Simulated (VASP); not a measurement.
# BRu4 in VASP: further runs

BRu4 is run at these levels: PBE; tasks: single point, relaxation of cell and atoms.

Everything below comes from runs of VASP 6.6.1. Logs are shortened: lines on timing, memory, paths and dates and some standing lists are left out, and cuts for length are marked.

### 1 The cell of the first run

The structure is cubic, space group Pm-3m (No. 221). The conventional cell has a = 5.197 Å, b = 5.197 Å, c = 5.197 Å, α = 90.00°, β = 90.00°, γ = 90.00°. B (site symmetry m-3m) has 8 Ru at 2.18 Å within 2.9 Å. B (site symmetry m-3m) has 8 Ru at 2.32 Å within 3.1 Å. Ru (site symmetry 3m) has 2 B at 2.18 to 2.32 Å and 6 Ru at 2.51 to 2.68 Å within 2.9 Å.

The cell was generated, and may not be a known phase.

### 2 Single point, PBE

The input, INCAR:

```
PREC = Accurate
ENCUT = 500
EDIFF = 1E-6
ISMEAR = 0
SIGMA = 0.2
LREAL = F
LASPH = T
NELM = 120
ALGO = Normal
ISIF = 2
LWAVE = F
LCHARG = F
GGA = PE
NBANDS = 70
GGA_COMPAT = F
```

The input, KPOINTS:

```
regular mesh
0
Gamma
  3 3 3
```

The input, POSCAR:

```
BRu4
1.0
    5.1967771519      0.0000000000      0.0000000000
    0.0000000000      5.1967771519      0.0000000000
    0.0000000000      0.0000000000      5.1967771519
B Ru
2 8
Direct
    0.0000000000      0.0000000000      0.0000000000
    0.5000000000      0.5000000000      0.5000000000
    0.7581734532      0.7581734532      0.7581734532
    0.2418265468      0.2418265468      0.7581734532
    0.2418265468      0.7581734532      0.2418265468
    0.7581734532      0.2418265468      0.2418265468
    0.7581734532      0.7581734532      0.2418265468
    0.2418265468      0.2418265468      0.2418265468
    0.7581734532      0.2418265468      0.7581734532
    0.2418265468      0.7581734532      0.7581734532
```

Potentials or basis: VASP PAW PBE potentials, release 64 (B, Ru_pv).

Run with:

```console
cat potpaw_PBE.64/B/POTCAR potpaw_PBE.64/Ru_pv/POTCAR > POTCAR
mpirun -np 1 vasp_std > vasp.out
```

OUTCAR:

```text
PREC = Accurate
   ENCUT = 500
   EDIFF = 1E-6
   ISMEAR = 0
   LREAL = F
   LASPH = T
   NELM = 120
   ISIF = 2
   GGA = PE

 ion  position               nearest neighbor table
   1  0.000  0.000  0.000-   3 2.18   4 2.18   5 2.18   6 2.18   7 2.18   8 2.18   9 2.18  10 2.18

   2  0.500  0.500  0.500-   3 2.32   4 2.32   5 2.32   6 2.32   7 2.32   8 2.32   9 2.32  10 2.32

   3  0.758  0.758  0.758-   1 2.18   2 2.32   7 2.51   9 2.51  10 2.51   7 2.68   9 2.68  10 2.68

   4  0.242  0.242  0.758-   1 2.18   2 2.32   8 2.51   9 2.51  10 2.51  10 2.68   9 2.68   8 2.68

   5  0.242  0.758  0.242-   1 2.18   2 2.32   7 2.51   8 2.51  10 2.51  10 2.68   7 2.68   8 2.68

   6  0.758  0.242  0.242-   1 2.18   2 2.32   7 2.51   8 2.51   9 2.51   9 2.68   7 2.68   8 2.68

   7  0.758  0.758  0.242-   1 2.18   2 2.32   3 2.51   5 2.51   6 2.51   3 2.68   6 2.68   5 2.68

   8  0.242  0.242  0.242-   1 2.18   2 2.32   4 2.51   5 2.51   6 2.51   4 2.68   6 2.68   5 2.68

   9  0.758  0.242  0.758-   1 2.18   2 2.32   3 2.51   4 2.51   6 2.51   3 2.68   6 2.68   4 2.68

  10  0.242  0.758  0.758-   1 2.18   2 2.32   3 2.51   4 2.51   5 2.51   3 2.68   5 2.68   4 2.68

  LATTYP: Found a simple cubic cell.
 ALAT       =     5.1967771519

  Lattice vectors:

 A1 = (   5.1967771519,   0.0000000000,   0.0000000000)
 A2 = (   0.0000000000,   5.1967771519,   0.0000000000)
 A3 = (   0.0000000000,   0.0000000000,   5.1967771519)

Analysis of symmetry for initial positions (statically):
=====================================================================
 Subroutine PRICEL returns:
 Original cell was already a primitive cell.

 Routine SETGRP: Setting up the symmetry group for a
 simple cubic supercell.

 Subroutine GETGRP returns: Found 48 space group operations
 (whereof 48 operations were pure point group operations)
 out of a pool of 48 trial point group operations.

The static configuration has the point symmetry O_h .

Analysis of symmetry for dynamics (positions and initial velocities):
=====================================================================
 Subroutine PRICEL returns:
 Original cell was already a primitive cell.

 Routine SETGRP: Setting up the symmetry group for a
 simple cubic supercell.

 Subroutine GETGRP returns: Found 48 space group operations
 (whereof 48 operations were pure point group operations)
 out of a pool of 48 trial point group operations.

The dynamic configuration has the point symmetry O_h .

 Subroutine INISYM returns: Found 48 space group operations
 (whereof 48 operations are pure point group operations),
 and found     1 'primitive' translations

----------------------------------------------------------------------------------------

                                     Primitive cell

  volume of cell :     140.3467

  direct lattice vectors                    reciprocal lattice vectors
     5.196777152  0.000000000  0.000000000     0.192426954  0.000000000  0.000000000
     0.000000000  5.196777152  0.000000000     0.000000000  0.192426954  0.000000000
     0.000000000  0.000000000  5.196777152     0.000000000  0.000000000  0.192426954

  length of vectors
     5.196777152  5.196777152  5.196777152     0.192426954  0.192426954  0.192426954

  position of ions in fractional coordinates (direct lattice)
     0.000000000  0.000000000  0.000000000
     0.500000000  0.500000000  0.500000000
     0.758173453  0.758173453  0.758173453
     0.241826547  0.241826547  0.758173453
     0.241826547  0.758173453  0.241826547
     0.758173453  0.241826547  0.241826547
     0.758173453  0.758173453  0.241826547
     0.241826547  0.241826547  0.241826547
     0.758173453  0.241826547  0.758173453
     0.241826547  0.758173453  0.758173453

  ion indices of the primitive-cell ions
   primitive index   ion index
                 1           1
                 2           2
                 3           3
                 4           4
                 5           5
                 6           6
                 7           7
                 8           8
                 9           9
                10          10

----------------------------------------------------------------------------------------

 KPOINTS: regular mesh

Automatic generation of k-mesh.
 Grid dimensions read from file:
 generate k-points for:    3    3    3

 Generating k-lattice:

  Cartesian coordinates                     Fractional coordinates (reciprocal lattice)
     0.064142318  0.000000000  0.000000000     0.333333333  0.000000000  0.000000000
     0.000000000  0.064142318  0.000000000     0.000000000  0.333333333  0.000000000
     0.000000000  0.000000000  0.064142318     0.000000000  0.000000000  0.333333333

  Length of vectors
     0.064142318  0.064142318  0.064142318

  Shift w.r.t. Gamma in fractional coordinates (k-lattice)
     0.000000000  0.000000000  0.000000000

 Subroutine IBZKPT returns following result:
 ===========================================

 Found      4 irreducible k-points:

 Following reciprocal coordinates:
            Coordinates               Weight
  0.000000  0.000000  0.000000      1.000000
  0.333333  0.000000  0.000000      6.000000
  0.333333  0.333333  0.000000     12.000000
  0.333333  0.333333  0.333333      8.000000
   k-points           NKPTS =      4   k-points in BZ     NKDIM =      4   number of bands    NBANDS=     70
   number of dos      NEDOS =    301   number of ions     NIONS =     10
   total plane-waves  NPLWV =  64000
   dimension x,y,z NGX =    40 NGY =   40 NGZ =   40
   dimension x,y,z NGXF=    80 NGYF=   80 NGZF=   80
   ions per type =               2   8
   NGX,Y,Z   is equivalent  to a cutoff of  12.80, 12.80, 12.80 a.u.
   NGXF,Y,Z  is equivalent  to a cutoff of  25.59, 25.59, 25.59 a.u.
 SYSTEM =  unknown system
   PREC   = accura    normal or accurate (medium, high low for compatibility)
   ISTART =      0    job   : 0-new  1-cont  2-samecut
   ICHARG =      2    charge: 1-file 2-atom 10-const
   ISPIN  =      1    spin polarized calculation?
   LNONCOLLINEAR =      F non collinear calculations
   LSORBIT =      F    spin-orbit coupling
   LASPH  =      T    aspherical Exc in radial PAW
   ENCUT  =  500.0 eV  36.75 Ry    6.06 a.u.   9.47  9.47  9.47*2*pi/ulx,y,z
   NELM   =    120;   NELMIN=  2; NELMDL= -5     # of ELM steps
   EDIFF  = 0.1E-05   stopping-criterion for ELM
   LREAL  =      F    real-space projection
[... 7 lines left out ...]
   TEBEG  =    0.0;   TEEND  =   0.0 temperature during run
   PSTRESS=    0.0 pullay stress
   NELECT =     118.0000    total number of electrons
   NUPDOWN=      -1.0000    fix difference up-down
   EMIN   =  10.00;   EMAX   =-10.00  energy-range for DOS
   EFERMI =   0.00;   METHOD = LEGACY
   ISMEAR =     0;   SIGMA  =   0.20  broadening in eV -4-tet -1-fermi 0-gaus
   EFERMI_NEDOS =   21; number of points for ismear=-14 and -15
   IALGO  =     38    algorithm
   IMIX   =      4    mixing-type and parameters
     AMIX     =   0.40;   BMIX     =  1.00
     AMIX_MAG =   1.60;   BMIX_MAG =  1.00
  volume/ion in A,a.u.               =      14.03        94.71
  Fermi-wavevector in a.u.,A,eV,Ry     =   1.545141  2.919893 32.483368  2.387460
  Thomas-Fermi vector in A             =   2.650562
   LORBIT       =      0    0 simple, 1 ext, 2 COOP (PROOUT), +10 PAW based schemes
   GGA     = PE    functional components
   LHFCALC =     F    Hartree Fock is set to
   AEXX    =    0.0000 exact exchange contribution
   IVDW    =     0    specifies the selected vdW correction
   LEPSILON=     F    determine dielectric tensor
   LRPA    =     F    only Hartree local field effects (RPA)
 non-spin polarized calculation
 Gauss-broadening in eV      SIGMA  =   0.20
  energy-cutoff  :      500.00
  volume of cell :      140.35
 maximum number of plane-waves:      3575
 NGX is ok and might be reduce to    40

 number of electron     118.0000014 magnetization

 Free energy of the ion-electron system (eV)
  ---------------------------------------------------
  ext. energy  EPLUGINS =         0.00000000
  ---------------------------------------------------
  free energy    TOTEN  =       -79.31838035 eV

  energy without entropy =      -79.07042885  energy(sigma->0) =      -79.19440460

 E-fermi :   9.8710     XC(G=0): -12.9220

 val. band max:        9.8479139370   @ k =   0.3333   0.3333   0.0000
 cond. band min:       9.8716352036   @ k =   0.3333   0.0000   0.0000
 fundamental gap:      0.0237212666
 Fermi energy:         9.8710078569

 k-point     1 :       0.0000    0.0000    0.0000
  band No.  band energies     occupation
      1     -33.4354      2.00000
      2     -33.2658      2.00000
      3     -33.2658      2.00000
      4     -33.2658      2.00000
      5     -33.2329      2.00000
      6     -33.2329      2.00000
[... 62 lines left out ...]
     69      12.8320      0.00000
     70      12.9901      0.00000

 k-point     2 :       0.3333    0.0000    0.0000
  band No.  band energies     occupation
      1     -33.3796      2.00000
      2     -33.2923      2.00000
      3     -33.2111      2.00000
      4     -33.2033      2.00000
      5     -33.2033      2.00000
      6     -33.1531      2.00000
[... 62 lines left out ...]
     69      12.9574      0.00000
     70      13.0702      0.00000

 k-point     3 :       0.3333    0.3333    0.0000
  band No.  band energies     occupation
      1     -33.3161      2.00000
      2     -33.2295      2.00000
      3     -33.2279      2.00000
      4     -33.1498      2.00000
      5     -33.1135      2.00000
      6     -33.0819      2.00000
[... 62 lines left out ...]
     69      11.6790      0.00000
     70      12.1699      0.00000

 k-point     4 :       0.3333    0.3333    0.3333
  band No.  band energies     occupation
      1     -33.2186      2.00000
      2     -33.1118      2.00000
      3     -33.1044      2.00000
      4     -33.1044      2.00000
      5     -33.0220      2.00000
      6     -33.0220      2.00000
[... 62 lines left out ...]
     69      11.2866      0.00000
     70      11.4860      0.00000

------------------------ aborting loop because EDIFF is reached ----------------------------------------

  FORCE on cell =-STRESS in cart. coord.  units (eV):
  Direction    XX          YY          ZZ          XY          YZ          ZX
  --------------------------------------------------------------------------------------
  -------------------------------------------------------------------------------------
  Total        0.4049191      0.4049191      0.4049191     -0.0000000     -0.0000000      0.0000000
  in kB        4.6224965      4.6224965      4.6224965     -0.0000000     -0.0000000      0.0000000
  external PRESSURE =       4.6224965 kB  Pullay stress =       0.0000000 kB

 VOLUME and BASIS-vectors are now :
 -----------------------------------------------------------------------------
  energy-cutoff  :      500.00
  volume of cell :      140.35
      direct lattice vectors                 reciprocal lattice vectors
     5.196777152  0.000000000  0.000000000     0.192426954  0.000000000  0.000000000
     0.000000000  5.196777152  0.000000000     0.000000000  0.192426954  0.000000000
     0.000000000  0.000000000  5.196777152     0.000000000  0.000000000  0.192426954

 POSITION                                       TOTAL-FORCE (eV/Angst)
 -----------------------------------------------------------------------------------
      0.00000      0.00000      0.00000         0.000000      0.000000     -0.000000
      2.59839      2.59839      2.59839         0.000000      0.000000     -0.000000
      3.94006      3.94006      3.94006        -0.080317     -0.080317     -0.080317
      1.25672      1.25672      3.94006         0.080317      0.080317     -0.080317
      1.25672      3.94006      1.25672         0.080317     -0.080317      0.080317
      3.94006      1.25672      1.25672        -0.080317      0.080317      0.080317
      3.94006      3.94006      1.25672        -0.080317     -0.080317      0.080317
      1.25672      1.25672      1.25672         0.080317      0.080317      0.080317
      3.94006      1.25672      3.94006        -0.080317      0.080317     -0.080317
      1.25672      3.94006      3.94006         0.080317     -0.080317     -0.080317
 -----------------------------------------------------------------------------------
    total drift:                               -0.000000      0.000000     -0.000000

  FREE ENERGIE OF THE ION-ELECTRON SYSTEM (eV)
  ---------------------------------------------------
  free  energy   TOTEN  =       -79.3183803508 eV

  energy  without entropy=      -79.0704288456  energy(sigma->0) =      -79.19440460
```

It took 39 s on 1 thread of Intel Xeon (Emerald Rapids), shared host; peak memory 0.24 GiB.

What came out:

| Property | Result |
| --- | --- |
| Free energy | -79.3184 eV |
| Pressure | 0.5 GPa |
| Largest force | 0.139 eV/Å |
| Band gap on the k mesh | zero (bands 59 and 60 overlap by 0.12 eV) |

Forces on the atoms (eV/Å):
```
B    0.000  0.000  0.000
B    0.000  0.000  0.000
Ru  -0.080 -0.080 -0.080
Ru   0.080  0.080 -0.080
Ru   0.080 -0.080  0.080
Ru  -0.080  0.080  0.080
Ru  -0.080 -0.080  0.080
Ru   0.080  0.080  0.080
Ru  -0.080  0.080 -0.080
Ru   0.080 -0.080 -0.080
```

Levels at points of the mesh, in eV from the Fermi level:
| k point | band 57 | band 58 | band 59 | band 60 | band 61 | band 62 |
| --- | --- | --- | --- | --- | --- | --- |
| (0.00, 0.00, 0.00) | -0.34 | -0.34 | -0.12 | -0.12 | 1.28 | 1.28 |

Caveat: the k points lie up to 0.40 Å⁻¹ apart.

### 3 Relaxation of cell and atoms, PBE

The input, INCAR:

```
ALGO     = Normal         # electronic algorithm
EDIFF    = 1E-7           # SCF threshold, eV
EDIFFG   = -0.08          # ionic threshold
ENCUT    = 500            # plane-wave cutoff, eV
GGA      = PE             # functional
GGA_COMPAT= False        
IBRION   = 2              # ionic algorithm
ISIF     = 3              # what is computed and relaxed
ISMEAR   = 0              # smearing method
LASPH    = True           # aspherical terms in the spheres
LCHARG   = False          # write CHGCAR
LREAL    = False          # projectors in reciprocal space
LWAVE    = False          # write WAVECAR
NELM     = 120            # most SCF steps
NELMIN   = 4            
NSW      = 36             # ionic steps
PREC     = Accurate       # precision mode
SIGMA    = 0.2            # smearing width, eV
```

The input, KPOINTS:

```
k-points
0
Gamma
  5 5 5
```

The input, POSCAR:

```
BRu4
1.0
   -2.5002277700      2.5002277700      2.5002277700
    2.5002277700     -2.5002277700      2.5002277700
    2.5002277700      2.5002277700     -2.5002277700
B Ru
1 4
Direct
    0.0000000000      0.0000000000      0.0000000000
    0.0000000000      0.0000000000      0.5000000000
    0.0000000000      0.5000000000      0.0000000000
    0.5000000000      0.0000000000      0.0000000000
    0.5000000000      0.5000000000      0.5000000000
```

Potentials or basis: VASP PAW PBE potentials, release 64 (B, Ru_pv).

Run with:

```console
cat potpaw_PBE.64/B/POTCAR potpaw_PBE.64/Ru_pv/POTCAR > POTCAR
mpirun -np 1 vasp_std > vasp.out
```

Run time: 64 s. Hardware: 1 thread of Intel Xeon 8481C, shared host; peak memory 0.19 GiB.

Results (log left out):

```yaml
Free_energy: -39.9544 eV
Relaxed_volume: 13.95 Å³/atom
Relaxed_cell: a = 4.492 Å, b = 4.492 Å, c = 4.492 Å, α = 109.47°, β = 109.47°, γ = 109.47°
Space_group_after_relaxing_to_0.1_Å: Im-3m (No. 229)
Energy_gained_by_relaxing: 132.8 meV/atom
Ionic_steps: 4
Pressure_after_relaxing: -0.3 GPa
Band_gap_on_the_k_mesh: zero (an odd number of electrons rules out a gap without spin polarisation)
```

Step by step:
```
step  energy change (eV)  largest force (eV/Å)  pressure (GPa)  volume (Å³)
   1              0.0000                0.0000           32.89        62.52
   2              1.7837                0.0000          -32.66        88.74
   3             -0.6596                0.0000           -2.16        70.32
   4             -0.6639                0.0000           -0.32        69.76
```

Final structure:
```
B Ru
1.0
    -2.59329    2.59329    2.59329
     2.59329   -2.59329    2.59329
     2.59329    2.59329   -2.59329
B Ru
1 4
Direct
  0.00000 0.00000 0.00000
  0.00000 0.00000 0.50000
  0.00000 0.50000 0.00000
  0.50000 0.00000 0.00000
  0.50000 0.50000 0.50000
```

Levels at points of the mesh, in eV from the Fermi level:
| k point | band 25 | band 26 | band 27 | band 28 | band 29 | band 30 | band 31 | band 32 | band 33 | band 34 |
| --- | --- | --- | --- | --- | --- | --- | --- | --- | --- | --- |
| (0.00, 0.00, 0.00) | -0.45 | -0.45 | -0.45 | -0.43 | -0.43 | -0.43 | 1.26 | 1.26 | 1.26 | 2.98 |

The gap in the log of VASP goes by the Fermi energy; the results here count the filled bands.